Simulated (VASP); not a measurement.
A run of VASP 6.6.1 is set up as follows.

File INCAR:

```
SYSTEM = GaP
ALGO = Normal
DIPOL = 0.5 0.5 0.500
EDIFF = 1E-7
EDIFFG = -0.01
ENCUT = 450
GGA = PE
GGA_COMPAT = .False.
IBRION = 2
IDIPOL = 3
ISIF = 2
ISMEAR = 0
IVDW = 12
LASPH = .True.
LCHARG = .False.
LDIPOL = .True.
LREAL = .False.
LWAVE = .False.
NELM = 120
NELMDL = -8
NELMIN = 4
NSW = 60
PREC = Accurate
SIGMA = 0.02
```

KPOINTS

```
k-points
0
Gamma
  9 9 1
  0 0 0
```

The input POSCAR:

```
GaP
1.0
    3.9587199405      0.0000000000      0.0000000000
   -1.9793599703      3.3611294461      0.0000000000
    0.0000000000      0.0000000000     28.0000000000
Ga P
1 1
Direct
    0.3333333333      0.6666666667      0.5070607895
    0.6666666667      0.3333333333      0.4929392105
```

Potentials or basis: VASP PAW PBE potentials, release 64 (Ga_d, P).

Launch:

```bash
$ cat potpaw_PBE.64/Ga_d/POTCAR potpaw_PBE.64/P/POTCAR > POTCAR
$ mpirun -np 1 vasp_std > vasp.out
```

Question: Predict the dispersion energy per atom.

Answer: -0.126 eV.

Question: What does it give for the energy gained by relaxing?

Answer: 0.9 meV/atom.

Question: Predict the band gap on the k mesh.

Answer: 1.46 eV (least direct gap 1.92 eV).

Step by step:
```csv
step,energy change (eV),largest force (eV/Å),pressure (GPa)
1,0.0000,0.1817,-0.23
2,-0.0013,0.0525,-0.23
3,-0.0014,0.0366,-0.23
4,-0.0015,0.0315,-0.23
5,-0.0017,0.0170,-0.22
6,-0.0018,0.0091,-0.21
```

Caveat: the cell differs from its parent crystal (strain along x +0.020).

The PBE+D3(BJ) relaxation behind this (2 atoms in its input) needed 18 min of wall time on one MPI rank of Intel Xeon 8259CL. The host was shared with other jobs.
